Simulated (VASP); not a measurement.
# Cr3GeSe (P-42_1m) in VASP: further runs

Aim: see how the results for Cr3GeSe move with the level of theory and the settings. Levels: PBE, PBEsol+U. Tasks: single point.

Program: VASP 6.6.1. These are calculated values, not measurements. Logs are shortened: lines on timing, memory, paths and dates and some standing lists are left out, and cuts for length are marked.

### Step 1. The cell of the first run

The structure is tetragonal, space group P-42_1m (No. 113). Conventional cell: a = 5.898 Å, b = 5.898 Å, c = 4.403 Å, α = 90.00°, β = 90.00°, γ = 90.00°. Within 3.1 Å of Cr (site symmetry m) lie 2 Se at 2.14 Å and 3 Ge at 2.72 to 3.00 Å and 6 Cr at 2.86 to 3.05 Å. Within 3.0 Å of Cr (site symmetry -4) lie 2 Se at 2.20 Å and 4 Cr at 2.86 Å and 4 Ge at 2.96 Å. Ge (site symmetry 2mm) has 12 Cr at 2.72 to 3.66 Å and 8 Se at 3.56 to 3.81 Å within 3.9 Å. Se (site symmetry -4) has 6 Cr at 2.14 to 2.20 Å within 2.8 Å.

### Step 2. Single point, PBE

INCAR

```
ALGO = Normal
EDIFF = 1E-7
ENCUT = 520
GGA = PE
ISIF = 2
ISMEAR = 1
LASPH = T
LCHARG = T
LELF = T
LREAL = F
LVHAR = T
LWAVE = F
NBANDS = 67
NELM = 100
PREC = Accurate
SIGMA = 0.0201
```

KPOINTS

```
k-points
0
Gamma
  3 3 4
```

POSCAR

```
Cr3GeSe
1.0
    5.8983140000      0.0000000000      0.0000000000
    0.0000000000      5.8983140000      0.0000000000
    0.0000000000      0.0000000000      4.4026120000
Cr Ge Se
6 2 2
Direct
    0.2041000000      0.7041000000      0.0655000000
    0.7041000000      0.7959000000      0.9345000000
    0.7959000000      0.2959000000      0.0655000000
    0.2959000000      0.2041000000      0.9345000000
    0.0000000000      0.0000000000      0.5000000000
    0.5000000000      0.5000000000      0.5000000000
    0.0000000000      0.5000000000      0.5480000000
    0.5000000000      0.0000000000      0.4520000000
    0.0000000000      0.0000000000      0.0000000000
    0.5000000000      0.5000000000      0.0000000000
```

Potentials or basis: VASP PAW PBE potentials, release 64 (Cr_pv, Ge_d, Se).

The run is started by

```console
$ cat potpaw_PBE.64/Cr_pv/POTCAR potpaw_PBE.64/Ge_d/POTCAR potpaw_PBE.64/Se/POTCAR > POTCAR
$ mpirun -np 1 vasp_std > vasp.out
```

OUTCAR:

```text
EDIFF = 1E-7
   ENCUT = 520
   GGA = PE
   ISIF = 2
   ISMEAR = 1
   LASPH = T
   LREAL = F
   NELM = 100
   PREC = Accurate

 ion  position               nearest neighbor table
   1  0.204  0.704  0.066-   9 2.14  10 2.14   7 2.72   7 2.84   5 2.86   6 2.86   8 3.00   4 3.05
                             2 3.05   4 3.05   2 3.05
   2  0.704  0.796  0.934-   9 2.14  10 2.14   8 2.72   8 2.84   6 2.86   5 2.86   7 3.00   1 3.05
                             3 3.05   3 3.05   1 3.05
   3  0.796  0.296  0.066-   9 2.14  10 2.14   7 2.72   7 2.84   5 2.86   6 2.86   8 3.00   4 3.05
                             2 3.05   2 3.05   4 3.05
   4  0.296  0.204  0.934-   9 2.14  10 2.14   8 2.72   8 2.84   6 2.86   5 2.86   7 3.00   1 3.05
                             3 3.05   1 3.05   3 3.05
   5  0.000  0.000  0.500-   9 2.20   9 2.20   3 2.86   4 2.86   1 2.86   2 2.86   7 2.96   8 2.96
                             7 2.96   8 2.96
   6  0.500  0.500  0.500-  10 2.20  10 2.20   3 2.86   4 2.86   1 2.86   2 2.86   7 2.96   8 2.96
                             8 2.96   7 2.96
   7  0.000  0.500  0.548-   1 2.72   3 2.72   1 2.84   3 2.84   5 2.96   6 2.96   5 2.96   6 2.96
                             2 3.00   4 3.00
   8  0.500  0.000  0.452-   2 2.72   4 2.72   2 2.84   4 2.84   5 2.96   6 2.96   6 2.96   5 2.96
                             3 3.00   1 3.00
   9  0.000  0.000  0.000-   1 2.14   2 2.14   3 2.14   4 2.14   5 2.20   5 2.20
  10  0.500  0.500  0.000-   1 2.14   2 2.14   3 2.14   4 2.14   6 2.20   6 2.20

  LATTYP: Found a simple tetragonal cell.
 ALAT       =     5.8983140000
 C/A-ratio  =     0.7464187224

  Lattice vectors:

 A1 = (   5.8983140000,   0.0000000000,   0.0000000000)
 A2 = (   0.0000000000,   5.8983140000,   0.0000000000)
 A3 = (   0.0000000000,   0.0000000000,   4.4026120000)

Analysis of symmetry for initial positions (statically):
=====================================================================
 Subroutine PRICEL returns:
 Original cell was already a primitive cell.

 Routine SETGRP: Setting up the symmetry group for a
 simple tetragonal supercell.

 Subroutine GETGRP returns: Found  8 space group operations
 (whereof  4 operations were pure point group operations)
 out of a pool of 16 trial point group operations.

The static configuration has the point symmetry S_4 .
 The point group associated with its full space group is D_2d.

Analysis of symmetry for dynamics (positions and initial velocities):
=====================================================================
 Subroutine PRICEL returns:
 Original cell was already a primitive cell.

 Routine SETGRP: Setting up the symmetry group for a
 simple tetragonal supercell.

 Subroutine GETGRP returns: Found  8 space group operations
 (whereof  4 operations were pure point group operations)
 out of a pool of 16 trial point group operations.

The dynamic configuration has the point symmetry S_4 .
 The point group associated with its full space group is D_2d.

 Subroutine INISYM returns: Found  8 space group operations
 (whereof  4 operations are pure point group operations),
 and found     1 'primitive' translations

----------------------------------------------------------------------------------------

                                     Primitive cell

  volume of cell :     153.1673

  direct lattice vectors                    reciprocal lattice vectors
     5.898314000  0.000000000  0.000000000     0.169539974  0.000000000  0.000000000
     0.000000000  5.898314000  0.000000000     0.000000000  0.169539974  0.000000000
     0.000000000  0.000000000  4.402612000     0.000000000  0.000000000  0.227137890

  length of vectors
     5.898314000  5.898314000  4.402612000     0.169539974  0.169539974  0.227137890

  position of ions in fractional coordinates (direct lattice)
     0.204100000  0.704100000  0.065500000
     0.704100000  0.795900000  0.934500000
     0.795900000  0.295900000  0.065500000
     0.295900000  0.204100000  0.934500000
     0.000000000  0.000000000  0.500000000
     0.500000000  0.500000000  0.500000000
     0.000000000  0.500000000  0.548000000
     0.500000000  0.000000000  0.452000000
     0.000000000  0.000000000  0.000000000
     0.500000000  0.500000000  0.000000000

  ion indices of the primitive-cell ions
   primitive index   ion index
                 1           1
                 2           2
                 3           3
                 4           4
                 5           5
                 6           6
                 7           7
                 8           8
                 9           9
                10          10

----------------------------------------------------------------------------------------

 KPOINTS: k-points

Automatic generation of k-mesh.
 Grid dimensions read from file:
 generate k-points for:    3    3    4

 Generating k-lattice:

  Cartesian coordinates                     Fractional coordinates (reciprocal lattice)
     0.056513325  0.000000000  0.000000000     0.333333333  0.000000000  0.000000000
     0.000000000  0.056513325  0.000000000     0.000000000  0.333333333  0.000000000
     0.000000000  0.000000000  0.056784472     0.000000000  0.000000000  0.250000000

  Length of vectors
     0.056513325  0.056513325  0.056784472

  Shift w.r.t. Gamma in fractional coordinates (k-lattice)
     0.000000000  0.000000000  0.000000000

 Subroutine IBZKPT returns following result:
 ===========================================

 Found      9 irreducible k-points:

 Following reciprocal coordinates:
            Coordinates               Weight
  0.000000  0.000000  0.000000      1.000000
  0.333333  0.000000  0.000000      4.000000
  0.333333  0.333333  0.000000      4.000000
  0.000000  0.000000  0.250000      2.000000
  0.333333  0.000000  0.250000      8.000000
  0.333333  0.333333  0.250000      8.000000
  0.000000  0.000000  0.500000      1.000000
  0.333333  0.000000  0.500000      4.000000
  0.333333  0.333333  0.500000      4.000000
   k-points           NKPTS =      9   k-points in BZ     NKDIM =      9   number of bands    NBANDS=     67
   number of dos      NEDOS =    301   number of ions     NIONS =     10
   total plane-waves  NPLWV =  82944
   dimension x,y,z NGX =    48 NGY =   48 NGZ =   36
   dimension x,y,z NGXF=    96 NGYF=   96 NGZF=   72
   ions per type =               6   2   2
   NGX,Y,Z   is equivalent  to a cutoff of  13.53, 13.53, 13.59 a.u.
   NGXF,Y,Z  is equivalent  to a cutoff of  27.06, 27.06, 27.19 a.u.
 SYSTEM =  unknown system
   PREC   = accura    normal or accurate (medium, high low for compatibility)
   ISTART =      0    job   : 0-new  1-cont  2-samecut
   ICHARG =      2    charge: 1-file 2-atom 10-const
   ISPIN  =      1    spin polarized calculation?
   LNONCOLLINEAR =      F non collinear calculations
   LSORBIT =      F    spin-orbit coupling
   LASPH  =      T    aspherical Exc in radial PAW
   ENCUT  =  520.0 eV  38.22 Ry    6.18 a.u.  10.97 10.97  8.19*2*pi/ulx,y,z
   NELM   =    100;   NELMIN=  2; NELMDL= -5     # of ELM steps
   EDIFF  = 0.1E-06   stopping-criterion for ELM
   LREAL  =      F    real-space projection
   EDIFFG = 0.1E-05   stopping-criterion for IOM
   NSW    =      0    number of steps for IOM
   IBRION =     -1    ionic relax: 0-MD 1-quasi-New 2-CG
   NFREE  =      0    steps in history (QN), initial steepest desc. (CG)
   ISIF   =      2    stress and relaxation
   ISYM   =      2    0-nonsym 1-usesym 2-fastsym
   POTIM  = 0.5000    time-step for ionic-motion
   TEBEG  =    0.0;   TEEND  =   0.0 temperature during run
   PSTRESS=    0.0 pullay stress
   NELECT =     112.0000    total number of electrons
   NUPDOWN=      -1.0000    fix difference up-down
   EMIN   =  10.00;   EMAX   =-10.00  energy-range for DOS
   EFERMI =   0.00;   METHOD = LEGACY
   ISMEAR =     1;   SIGMA  =   0.02  broadening in eV -4-tet -1-fermi 0-gaus
   EFERMI_NEDOS =   21; number of points for ismear=-14 and -15
   IALGO  =     38    algorithm
   IMIX   =      4    mixing-type and parameters
     AMIX     =   0.40;   BMIX     =  1.00
     AMIX_MAG =   1.60;   BMIX_MAG =  1.00
  volume/ion in A,a.u.               =      15.32       103.36
  Fermi-wavevector in a.u.,A,eV,Ry     =   1.474887  2.787132 29.596644  2.175292
  Thomas-Fermi vector in A             =   2.589604
   LORBIT       =      0    0 simple, 1 ext, 2 COOP (PROOUT), +10 PAW based schemes
   GGA     = PE    functional components
   LHFCALC =     F    Hartree Fock is set to
   AEXX    =    0.0000 exact exchange contribution
   IVDW    =     0    specifies the selected vdW correction
   LEPSILON=     F    determine dielectric tensor
   LRPA    =     F    only Hartree local field effects (RPA)
 non-spin polarized calculation
 Methfessel and Paxton  Order N= 1 SIGMA  =   0.02
  energy-cutoff  :      520.00
  volume of cell :      153.17
 maximum number of plane-waves:      4165
 NGX is ok and might be reduce to    48
   NGX = 21   NGY = 21   NGZ = 17

 number of electron     112.0000018 magnetization

 Free energy of the ion-electron system (eV)
  ---------------------------------------------------
  ext. energy  EPLUGINS =         0.00000000
  ---------------------------------------------------
  free energy    TOTEN  =       -64.29499015 eV

  energy without entropy =      -64.29475809  energy(sigma->0) =      -64.29491279

 E-fermi :   8.1888     XC(G=0): -11.9140

 val. band max:        8.1858192211   @ k =   0.3333   0.3333   0.5000
 cond. band min:       8.1961845021   @ k =   0.3333   0.0000   0.2500
 fundamental gap:      0.0103652811
 Fermi energy:         8.1888259087

 k-point     1 :       0.0000    0.0000    0.0000
  band No.  band energies     occupation
      1     -34.9386      2.00000
      2     -34.8985      2.00000
      3     -34.8985      2.00000
      4     -34.8301      2.00000
      5     -34.7928      2.00000
      6     -34.7821      2.00000
[... 59 lines left out ...]
     66       9.6120      0.00000
     67       9.6120      0.00000
[... 558 lines left out ...]
     66       9.4674      0.00000
     67      10.0958      0.00000

------------------------ aborting loop because EDIFF is reached ----------------------------------------

  FORCE on cell =-STRESS in cart. coord.  units (eV):
  Direction    XX          YY          ZZ          XY          YZ          ZX
  --------------------------------------------------------------------------------------
  -------------------------------------------------------------------------------------
  Total        8.4935825      8.4935825      2.8686013      0.0000000      0.0000000      0.0000000
  in kB       88.8454728     88.8454728     30.0064473      0.0000000      0.0000000      0.0000000
  external PRESSURE =      69.2324643 kB  Pullay stress =       0.0000000 kB

 VOLUME and BASIS-vectors are now :
 -----------------------------------------------------------------------------
  energy-cutoff  :      520.00
  volume of cell :      153.17
      direct lattice vectors                 reciprocal lattice vectors
     5.898314000  0.000000000  0.000000000     0.169539974  0.000000000  0.000000000
     0.000000000  5.898314000  0.000000000     0.000000000  0.169539974  0.000000000
     0.000000000  0.000000000  4.402612000     0.000000000  0.000000000  0.227137890

 POSITION                                       TOTAL-FORCE (eV/Angst)
 -----------------------------------------------------------------------------------
      1.20385      4.15300      0.28837        -1.114572     -1.114572      1.374031
      4.15300      4.69447      4.11424        -1.114572      1.114572     -1.374031
      4.69447      1.74531      0.28837         1.114572      1.114572      1.374031
      1.74531      1.20385      4.11424         1.114572     -1.114572     -1.374031
      0.00000      0.00000      2.20131        -0.000000      0.000000      0.000000
      2.94916      2.94916      2.20131        -0.000000     -0.000000      0.000000
      0.00000      2.94916      2.41263        -0.000000      0.000000     -0.152806
      2.94916      0.00000      1.98998         0.000000      0.000000      0.152806
      0.00000      0.00000      0.00000        -0.000000      0.000000      0.000000
      2.94916      2.94916      0.00000        -0.000000      0.000000      0.000000
 -----------------------------------------------------------------------------------
    total drift:                                0.000000      0.000000     -0.000000

  FREE ENERGIE OF THE ION-ELECTRON SYSTEM (eV)
  ---------------------------------------------------
  free  energy   TOTEN  =       -64.2949901473 eV

  energy  without entropy=      -64.2947580872  energy(sigma->0) =      -64.29491279
```

Wall time 3.3 min (1 thread of Intel Xeon Platinum 8259CL at 2.50GHz (Skylake/Cascade Lake), shared host); peak memory 0.31 GiB.

What came out:

```yaml
Free_energy: -64.2950 eV
Pressure: 6.9 GPa
Largest_force: 2.091 eV/Å
Band_gap_on_the_k_mesh: zero (bands 56 and 57 overlap by 0.32 eV)
```

Forces on the atoms (eV/Å):
```
Cr  -1.115 -1.115  1.374
Cr  -1.115  1.115 -1.374
Cr   1.115  1.115  1.374
Cr   1.115 -1.115 -1.374
Cr   0.000  0.000  0.000
Cr   0.000  0.000  0.000
Ge   0.000  0.000 -0.153
Ge   0.000  0.000  0.153
Se   0.000  0.000  0.000
Se   0.000  0.000  0.000
```

Levels at points of the mesh, in eV from the Fermi level:
| k point | band 52 | band 53 | band 54 | band 55 | band 56 | band 57 | band 58 | band 59 | band 60 | band 61 |
| --- | --- | --- | --- | --- | --- | --- | --- | --- | --- | --- |
| (0.00, 0.00, 0.00) | -0.57 | -0.41 | -0.29 | -0.17 | -0.14 | -0.03 | -0.03 | 0.16 | 0.53 | 0.87 |
| (0.00, 0.00, 0.50) | -0.73 | -0.59 | -0.42 | -0.42 | -0.35 | -0.25 | -0.14 | 0.14 | 0.36 | 0.84 |

Caveat: the stress differs along the axes, from 3 to 9 GPa; the run has no spin polarisation; forces of over 1 eV/Å act on the atoms, so gaps and moduli don't describe the material at rest.

### Step 3. Single point, PBE

INCAR

```
SYSTEM = Cr3GeSe
PREC = Accurate
ENCUT = 520
EDIFF = 1E-6
ISMEAR = 1
SIGMA = 0.0201
LREAL = .False.
LASPH = .True.
NELM = 60
ALGO = Normal
ISIF = 2
LWAVE = .False.
LCHARG = .False.
GGA = PE
NBANDS = 67
```

KPOINTS

```
Automatic mesh
0
Gamma
  3 3 4
  0 0 0
```

POSCAR is that of step 2.

Potentials or basis: VASP PAW PBE potentials, release 64 (Cr_pv, Ge_d, Se).

The run is started by

```console
$ cat potpaw_PBE.64/Cr_pv/POTCAR potpaw_PBE.64/Ge_d/POTCAR potpaw_PBE.64/Se/POTCAR > POTCAR
$ mpirun -np 1 vasp_std > vasp.out
```

It took 2.5 min on 1 thread of Intel Xeon Platinum 8259CL at 2.50GHz (Skylake/Cascade Lake), shared host; peak memory 0.31 GiB.

Results (log left out):

```yaml
Free_energy: -64.2950 eV
Pressure: 6.9 GPa
Largest_force: 2.091 eV/Å
Band_gap_on_the_k_mesh: zero (bands 56 and 57 overlap by 0.32 eV)
```

Forces in eV/Å, atoms in the order of the input:
```
Cr  -1.114 -1.114  1.374
Cr  -1.114  1.114 -1.374
Cr   1.114  1.114  1.374
Cr   1.114 -1.114 -1.374
Cr   0.000  0.000  0.000
Cr   0.000  0.000  0.000
Ge   0.000  0.000 -0.153
Ge   0.000  0.000  0.153
Se   0.000  0.000  0.000
Se   0.000  0.000  0.000
```

Stress tensor (GPa, compression positive):
```
8.88 0.00 0.00
0.00 8.88 0.00
0.00 0.00 3.00
```

Levels at points of the mesh, in eV from the Fermi level:
| k point | band 54 | band 55 | band 56 | band 57 | band 58 | band 59 |
| --- | --- | --- | --- | --- | --- | --- |
| (0.00, 0.00, 0.00) | -0.29 | -0.17 | -0.14 | -0.03 | -0.03 | 0.16 |
| (0.00, 0.00, 0.50) | -0.42 | -0.42 | -0.35 | -0.25 | -0.14 | 0.14 |

Caveat: the stress differs along the axes, from 3 to 9 GPa; the run has no spin polarisation; forces of over 1 eV/Å act on the atoms, so gaps and moduli don't describe the material at rest.

(Part 1 of 2 ends here.)
